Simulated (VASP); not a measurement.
# H20CO9 in VASP: notebook

The runs below take H20CO9 through single point, with PBE+D3(BJ).

Program: VASP 6.6.1. These are calculated values, not measurements. Logs are shortened: lines on timing, memory, paths and dates and some standing lists are left out, and cuts for length are marked.

**1. The cell of the first run**

The cell holds a disordered packing, 30 atoms: a = 6.746 Å, b = 6.746 Å, c = 6.746 Å, α = 90.00°, β = 90.00°, γ = 90.00°.

**2. Single point, PBE+D3(BJ)**

The input, INCAR:

```
SYSTEM = H20CO9
  ALGO = Normal
  EDIFF = 1E-6
  ENCUT = 520
  GGA = PE
  GGA_COMPAT = .False.
  ISIF = 2
  ISMEAR = -1
  IVDW = 12
  LASPH = .True.
  LCHARG = .False.
  LREAL = .False.
  LWAVE = .False.
  NBANDS = 60
  NELM = 120
  PREC = Accurate
  SIGMA = 0.02
```

The input, KPOINTS:

```
k-points
0
Gamma
  1 1 1
  0 0 0
```

The input, POSCAR:

```
H20CO9
1.0
    6.7459970000      0.0000000000      0.0000000000
    0.0000000000      6.7459970000      0.0000000000
    0.0000000000      0.0000000000      6.7459970000
O H C
9 20 1
Direct
    0.3236289610      1.0039435238      0.7203086512
    0.6623038818      0.3694487264      0.5518828425
    0.0088941635      0.4707680718      1.0261196381
    0.5009637567      0.6071155976      0.2648237169
    0.1353098734      0.6529501866      0.3789210105
    0.7956718629      0.7604361520      0.8301812171
    0.8055888551      0.1222206295      0.0281500273
    0.9745631372      0.0177883269      0.5471244651
    0.4110141170      0.2912393824      0.0173139715
    0.3380671530      1.1302851158      0.7957756281
    0.4533503350      0.9461759322      0.6997038392
    0.6850877639      0.4379189614      0.6741924137
    0.6147349310      0.4823601315      0.4802107087
    0.1518381938      0.4453159407      1.0092207275
   -0.0526979185      0.3405426952      1.0375041673
    0.3578566667      0.6415211866      0.2970650595
    0.5882451475      0.7152686252      0.2096354327
    0.0858879718      0.7781503609      0.4058999730
    0.0637711520      0.5906169244      0.2666914913
    0.8398610317      0.8247113066      0.7132377912
    0.8828939592      0.6485031049      0.8742221498
    0.6707385135      0.1587015233      0.0087162802
    0.8141717229     -0.0185295072     -0.0115475889
    0.9006674625      0.1438186231      0.5309519112
    1.1006082570      0.0384524333      0.6286246496
    0.2669434926      0.0491254295      0.1175511937
    0.4614588474      0.4153722571      0.0782982856
    0.4464128875      0.1490958268      0.2834273422
    0.2095761383      0.2557961410      0.2603025172
    0.3299141698      0.1764602030      0.1850875415
```

Potentials or basis: VASP PAW PBE potentials, release 64 (O, H, C).

On the command line:

```
$ cat potpaw_PBE.64/O/POTCAR potpaw_PBE.64/H/POTCAR potpaw_PBE.64/C/POTCAR > POTCAR
$ mpirun -np 1 vasp_gam > vasp.out
```

OUTCAR:

```text
SYSTEM = H20CO9
   EDIFF = 1E-6
   ENCUT = 520
   GGA = PE
   ISIF = 2
   ISMEAR = -1
   IVDW = 12
   LASPH = .True.
   LREAL = .False.
   NELM = 120
   PREC = Accurate
 IVDW          = 12

 ion  position               nearest neighbor table
   1  0.324  0.004  0.720-  11 0.97  10 1.00
   2  0.662  0.369  0.552-  13 0.96  12 0.96
   3  0.009  0.471  0.026-  15 0.97  14 0.99
   4  0.501  0.607  0.265-  17 1.01  16 1.02
   5  0.135  0.653  0.379-  18 0.93  19 0.99
   6  0.796  0.760  0.830-  20 0.95  21 1.00
   7  0.806  0.122  0.028-  22 0.95  23 0.99
   8  0.975  0.018  0.547-  24 0.99  25 1.02
   9  0.411  0.291  0.017-  27 0.99  30 1.48
  10  0.338  0.130  0.796-   1 1.00
  11  0.453  0.946  0.700-   1 0.97
  12  0.685  0.438  0.674-   2 0.96
  13  0.615  0.482  0.480-   2 0.96
  14  0.152  0.445  0.009-   3 0.99
  15  0.947  0.341  0.038-   3 0.97
[... 12 lines left out ...]
  28  0.446  0.149  0.283-  30 1.04
  29  0.210  0.256  0.260-  30 1.10
  30  0.330  0.176  0.185-  28 1.04  26 1.06  29 1.10   9 1.48

  LATTYP: Found a simple cubic cell.
 ALAT       =     6.7459970000

  Lattice vectors:

 A1 = (   6.7459970000,   0.0000000000,   0.0000000000)
 A2 = (   0.0000000000,   6.7459970000,   0.0000000000)
 A3 = (   0.0000000000,   0.0000000000,   6.7459970000)

Analysis of symmetry for initial positions (statically):
=====================================================================
 Subroutine PRICEL returns:
 Original cell was already a primitive cell.

 Routine SETGRP: Setting up the symmetry group for a
 simple cubic supercell.

 Subroutine GETGRP returns: Found  1 space group operations
 (whereof  1 operations were pure point group operations)
 out of a pool of 48 trial point group operations.

The static configuration has the point symmetry C_1 .

Analysis of symmetry for dynamics (positions and initial velocities):
=====================================================================
 Subroutine PRICEL returns:
 Original cell was already a primitive cell.

 Routine SETGRP: Setting up the symmetry group for a
 simple cubic supercell.

 Subroutine GETGRP returns: Found  1 space group operations
 (whereof  1 operations were pure point group operations)
 out of a pool of 48 trial point group operations.

The dynamic configuration has the point symmetry C_1 .

 Subroutine INISYM returns: Found  1 space group operations
 (whereof  1 operations are pure point group operations),
 and found     1 'primitive' translations

----------------------------------------------------------------------------------------

                                     Primitive cell

  volume of cell :     307.0000

  direct lattice vectors                    reciprocal lattice vectors
     6.745997000  0.000000000  0.000000000     0.148236058  0.000000000  0.000000000
     0.000000000  6.745997000  0.000000000     0.000000000  0.148236058  0.000000000
     0.000000000  0.000000000  6.745997000     0.000000000  0.000000000  0.148236058

  length of vectors
     6.745997000  6.745997000  6.745997000     0.148236058  0.148236058  0.148236058

  position of ions in fractional coordinates (direct lattice)
     0.323628961  0.003943524  0.720308651
     0.662303882  0.369448726  0.551882842
     0.008894164  0.470768072  0.026119638
     0.500963757  0.607115598  0.264823717
     0.135309873  0.652950187  0.378921011
     0.795671863  0.760436152  0.830181217
[... 22 lines left out ...]
     0.209576138  0.255796141  0.260302517
     0.329914170  0.176460203  0.185087542

  ion indices of the primitive-cell ions
   primitive index   ion index
                 1           1
                 2           2
                 3           3
                 4           4
                 5           5
                 6           6
[... 22 lines left out ...]
                29          29
                30          30

----------------------------------------------------------------------------------------

 KPOINTS: k-points

Automatic generation of k-mesh.
 Grid dimensions read from file:
 generate k-points for:    1    1    1

 Generating k-lattice:

  Cartesian coordinates                     Fractional coordinates (reciprocal lattice)
     0.148236058  0.000000000  0.000000000     1.000000000  0.000000000  0.000000000
     0.000000000  0.148236058  0.000000000     0.000000000  1.000000000  0.000000000
     0.000000000  0.000000000  0.148236058     0.000000000  0.000000000  1.000000000

  Length of vectors
     0.148236058  0.148236058  0.148236058

  Shift w.r.t. Gamma in fractional coordinates (k-lattice)
     0.000000000  0.000000000  0.000000000

 Subroutine IBZKPT returns following result:
 ===========================================

 Found      1 irreducible k-points:

 Following reciprocal coordinates:
            Coordinates               Weight
  0.000000  0.000000  0.000000      1.000000
   k-points           NKPTS =      1   k-points in BZ     NKDIM =      1   number of bands    NBANDS=     60
   number of dos      NEDOS =    301   number of ions     NIONS =     30
   total plane-waves  NPLWV = 125000
   dimension x,y,z NGX =    50 NGY =   50 NGZ =   50
   dimension x,y,z NGXF=   100 NGYF=  100 NGZF=  100
   ions per type =               9  20   1
   NGX,Y,Z   is equivalent  to a cutoff of  12.32, 12.32, 12.32 a.u.
   NGXF,Y,Z  is equivalent  to a cutoff of  24.64, 24.64, 24.64 a.u.
 SYSTEM =  H20CO9
   PREC   = accura    normal or accurate (medium, high low for compatibility)
   ISTART =      0    job   : 0-new  1-cont  2-samecut
   ICHARG =      2    charge: 1-file 2-atom 10-const
   ISPIN  =      1    spin polarized calculation?
   LNONCOLLINEAR =      F non collinear calculations
   LSORBIT =      F    spin-orbit coupling
   LASPH  =      T    aspherical Exc in radial PAW
   ENCUT  =  520.0 eV  38.22 Ry    6.18 a.u.  12.54 12.54 12.54*2*pi/ulx,y,z
   NELM   =    120;   NELMIN=  2; NELMDL= -5     # of ELM steps
   EDIFF  = 0.1E-05   stopping-criterion for ELM
   LREAL  =      F    real-space projection
   EDIFFG = 0.1E-04   stopping-criterion for IOM
   NSW    =      0    number of steps for IOM
   IBRION =     -1    ionic relax: 0-MD 1-quasi-New 2-CG
   NFREE  =      0    steps in history (QN), initial steepest desc. (CG)
   ISIF   =      2    stress and relaxation
   ISYM   =      2    0-nonsym 1-usesym 2-fastsym
   POTIM  = 0.5000    time-step for ionic-motion
   TEBEG  =    0.0;   TEEND  =   0.0 temperature during run
   PSTRESS=    0.0 pullay stress
   NELECT =      78.0000    total number of electrons
   NUPDOWN=      -1.0000    fix difference up-down
   EMIN   =  10.00;   EMAX   =-10.00  energy-range for DOS
   EFERMI =   0.00;   METHOD = LEGACY
   ISMEAR =    -1;   SIGMA  =   0.02  broadening in eV -4-tet -1-fermi 0-gaus
   EFERMI_NEDOS =   21; number of points for ismear=-14 and -15
   IALGO  =     38    algorithm
   IMIX   =      4    mixing-type and parameters
     AMIX     =   0.40;   BMIX     =  1.00
     AMIX_MAG =   1.60;   BMIX_MAG =  1.00
  volume/ion in A,a.u.               =      10.23        69.06
  Fermi-wavevector in a.u.,A,eV,Ry     =   1.036876  1.959412 14.627789  1.075112
  Thomas-Fermi vector in A             =   2.171288
   LORBIT       =      0    0 simple, 1 ext, 2 COOP (PROOUT), +10 PAW based schemes
   GGA     = PE    functional components
   LHFCALC =     F    Hartree Fock is set to
   AEXX    =    0.0000 exact exchange contribution
   IVDW    =    12    specifies the selected vdW correction
   LEPSILON=     F    determine dielectric tensor
   LRPA    =     F    only Hartree local field effects (RPA)
 non-spin polarized calculation
  energy-cutoff  :      520.00
  volume of cell :      307.00
 maximum number of plane-waves:      4145
 NGX is ok and might be reduce to    50

 number of electron      77.9999989 magnetization

 Free energy of the ion-electron system (eV)
  ---------------------------------------------------
  ext. energy  EPLUGINS =         0.00000000
  ---------------------------------------------------
  free energy    TOTEN  =      -147.05981860 eV

  energy without entropy =     -147.05981860  energy(sigma->0) =     -147.05981860

 E-fermi :  -3.1173     XC(G=0):  -6.7095

 val. band max:       -3.6595337526   @ k =   0.0000   0.0000   0.0000
 cond. band min:       1.1150359545   @ k =   0.0000   0.0000   0.0000
 fundamental gap:      4.7745697071
 Fermi energy:        -3.1173397366

 k-point     1 :       0.0000    0.0000    0.0000
  band No.  band energies     occupation
      1     -22.9224      2.00000
      2     -22.5676      2.00000
      3     -22.4057      2.00000
      4     -22.2768      2.00000
      5     -22.0407      2.00000
      6     -21.9564      2.00000
[... 43 lines left out ...]
     50       6.1805      0.00000
     51       6.6489      0.00000
 [bands above 51 left out]

------------------------ aborting loop because EDIFF is reached ----------------------------------------

 Edisp (eV)   -1.00965

 E8    (eV) :    -0.2086

  FORCE on cell =-STRESS in cart. coord.  units (eV):
  Direction    XX          YY          ZZ          XY          YZ          ZX
  --------------------------------------------------------------------------------------
  -------------------------------------------------------------------------------------
  Total       0.75717     0.93992     1.98997    -1.27790    -0.68593     1.59838
  in kB       3.95152     4.90525    10.38527    -6.66912    -3.57974     8.34163
  external pressure =        6.41 kB  Pullay stress =        0.00 kB

 VOLUME and BASIS-vectors are now :
 -----------------------------------------------------------------------------
  energy-cutoff  :      520.00
  volume of cell :      307.00
      direct lattice vectors                 reciprocal lattice vectors
     6.745997000  0.000000000  0.000000000     0.148236058  0.000000000  0.000000000
     0.000000000  6.745997000  0.000000000     0.000000000  0.148236058  0.000000000
     0.000000000  0.000000000  6.745997000     0.000000000  0.000000000  0.148236058

 POSITION                                       TOTAL-FORCE (eV/Angst)
 -----------------------------------------------------------------------------------
      2.18320      0.02660      4.85920        -0.410526      0.712304      0.651311
      4.46790      2.49230      3.72300         0.419495     -0.847821      0.481994
      0.06000      3.17580      0.17620         0.668617      0.958468      0.150907
      3.37950      4.09560      1.78650         1.279017      0.448076     -0.856075
      0.91280      4.40480      2.55620         1.353759     -2.965714     -0.807203
      5.36760      5.12990      5.60040        -0.946808     -1.244571      1.994419
[... 22 lines left out ...]
      1.41380      1.72560      1.75600         0.094762      0.097878      0.070836
      2.22560      1.19040      1.24860        -0.718373      1.389964     -1.164399
 -----------------------------------------------------------------------------------
    total drift:                                0.000749      0.001531     -0.002230

  FREE ENERGIE OF THE ION-ELECTRON SYSTEM (eV)
  ---------------------------------------------------
  free  energy   TOTEN  =      -148.0694730972 eV

  energy  without entropy=     -148.0694730972  energy(sigma->0) =     -148.06947310
```

Wall time 46 s (1 thread of Intel Xeon Platinum 8259CL at 2.50GHz (Skylake/Cascade Lake), shared host); peak memory 0.32 GiB.

What came out:

- Free energy: -148.0695 eV
- Pressure: 0.6 GPa
- Largest force: 3.359 eV/Å
- Dispersion energy per atom: -0.034 eV

Forces on the atoms (eV/Å):
```
O   -0.411  0.712  0.651
O    0.419 -0.848  0.482
O    0.669  0.958  0.151
O    1.279  0.448 -0.856
O    1.354 -2.966 -0.807
O   -0.947 -1.245  1.994
O    1.250 -0.355  0.456
O    0.299  0.290  0.341
O   -0.461 -0.021  0.399
H    0.582 -0.651 -0.375
H    0.150  0.138  0.037
H    0.412 -0.072  1.185
H   -0.635  0.621 -1.633
H   -0.302 -0.102 -0.351
H   -0.466 -0.936 -0.072
H    0.285  0.673  0.147
H   -1.530 -0.904  0.594
H   -1.341  2.790  0.508
H   -0.231  0.322  0.176
H    1.130  0.706 -1.441
H   -0.060  0.619 -0.385
H   -1.390  0.497 -0.220
H    0.113  0.043 -0.323
H    0.359 -0.443  0.149
H   -0.992 -0.165 -0.920
H   -0.306 -1.192 -0.245
H    0.168  0.183  0.119
H    1.227 -0.591  1.332
H    0.095  0.098  0.071
C   -0.718  1.390 -1.164
```

Caveat: the k points lie up to 0.93 Å⁻¹ apart, too coarse for converged energies, forces and pressures.

**3. Single point, PBE+D3(BJ)**

The input, INCAR:

```
SYSTEM = H20CO9
PREC     = Accurate       ! precision mode
ENCUT    = 520            ! plane-wave cutoff, eV
EDIFF    = 1E-6           ! SCF threshold, eV
ISMEAR   = -1             ! smearing method
SIGMA    = 0.02           ! smearing width, eV
LREAL    = .FALSE.        ! projectors in reciprocal space
LASPH    = .TRUE.         ! aspherical terms in the spheres
NELM     = 120            ! most SCF steps
ALGO     = Normal         ! electronic algorithm
ISIF     = 2              ! what is computed and relaxed
LWAVE    = .FALSE.        ! write WAVECAR
LCHARG   = .TRUE.         ! write CHGCAR
GGA      = PE             ! functional
IVDW     = 12             ! dispersion correction
LELF     = .TRUE.         ! ELF
LVHAR    = .TRUE.       
NBANDS   = 60             ! bands
GGA_COMPAT= .FALSE.
```

The input, KPOINTS:

```
Automatic mesh
0
G
  1 1 1
  0 0 0
```

The input, POSCAR:

```
H20CO9
1.0
    6.7459970000      0.0000000000      0.0000000000
    0.0000000000      6.7459970000      0.0000000000
    0.0000000000      0.0000000000      6.7459970000
O H C
9 20 1
Direct
    0.3466055499      0.9999411503      0.7419807628
    0.6538988974      0.3476728495      0.5383488905
   -0.0070412127      0.4825676620      1.0016903358
    0.5248742328      0.6345689155      0.2545509581
    0.1560629215      0.6490071075      0.3352210207
    0.7622891027      0.7607622713      0.8176107994
    0.7646164088      0.1304625543      0.0410762116
    0.9824789427     -0.0163356135      0.5194043223
    0.4120369458      0.2850579388      0.0456567057
    0.4209755800      1.1162471611      0.7681296034
    0.4279278511      0.9065969048      0.6809371543
    0.7289952842      0.4378300198      0.6258081645
    0.6066857130      0.4532762170      0.4397719121
    0.1348206944      0.4346132973      0.9967985459
   -0.0803439432      0.3602877380      1.0380229935
    0.3751854618      0.6659801361      0.2734510555
    0.5737180138      0.7485772674      0.1768456167
    0.1157278902      0.7838722727      0.3692115487
    0.0802994724      0.6155502293      0.2096502563
    0.8477768371      0.8307445141      0.7181740520
    0.8496594351      0.6540767806      0.8654021044
    0.6260898130      0.1775126790      0.0090423995
    0.7757341131      0.0096205201     -0.0462792972
    0.9170178997      0.1148829447      0.5079456750
    1.1009047291      0.0054995577      0.6026388687
    0.3919806072      0.0082567484      0.2067596532
    0.4593983662      0.4150164905      0.1093240925
    0.4215240534      0.2239550359      0.3412245810
    0.1928699346      0.1773199721      0.2276312901
    0.3523571090      0.1751705493      0.2122443873
```

Potentials or basis: VASP PAW PBE potentials, release 64 (O, H, C).

On the command line:

```
$ cat potpaw_PBE.64/O/POTCAR potpaw_PBE.64/H/POTCAR potpaw_PBE.64/C/POTCAR > POTCAR
$ mpirun -np 1 vasp_gam > vasp.out
```

Run time: 47 s. Hardware: 1 thread of Intel Xeon Platinum 8259CL at 2.50GHz (Skylake/Cascade Lake), shared host; peak memory 0.32 GiB.

The run converged. Its results:

```
Free energy                : -148.0035 eV
Pressure                   : -0.7 GPa
Largest force              : 3.234 eV/Å
Dispersion energy per atom : -0.034 eV
```

Forces on the atoms (eV/Å):
```
O   -2.569  0.226  0.597
O    0.110  1.651 -0.495
O    1.497 -0.529  0.294
O   -0.582  0.557 -0.737
O   -0.254 -0.038 -0.940
O    0.457  0.512 -0.680
O   -0.281 -0.654 -1.002
O   -0.155  0.437  0.292
O    0.338  1.698  0.054
H    0.732  1.117  0.076
H    1.641 -1.469 -0.883
H   -0.221 -0.463  0.024
H    0.429 -1.042  0.662
H   -1.068  0.276 -0.392
H   -0.326 -0.286 -0.172
H    0.505 -0.490  0.348
H    0.214 -0.629  0.234
H   -0.503  0.226  0.180
H    0.158  0.053  0.865
H   -0.505 -0.240  0.068
H    0.084 -0.014  0.317
H    0.763  0.098  0.422
H    0.220  0.568  0.735
H    0.085 -0.561 -0.113
H    0.187  0.195  0.105
H   -0.137  1.482 -0.558
H    0.020 -0.470 -0.808
H    0.718  0.774  1.679
H   -0.672  0.107  0.166
C   -0.886 -3.092 -0.337
```

Stress tensor (GPa, compression positive):
```
 0.27  0.23 -0.84
 0.23 -2.42  0.71
-0.84  0.71  0.12
```

Levels at points of the mesh, in eV from the Fermi level:
```tsv
k point	band 37	band 38	band 39	band 40	band 41	band 42
(0.00, 0.00, 0.00)	-0.83	-0.74	-0.55	4.23	6.93	7.12
```

Caveat: the k points lie up to 0.93 Å⁻¹ apart, too coarse for converged energies, forces and pressures.

(Continued in part 2 of 2.)
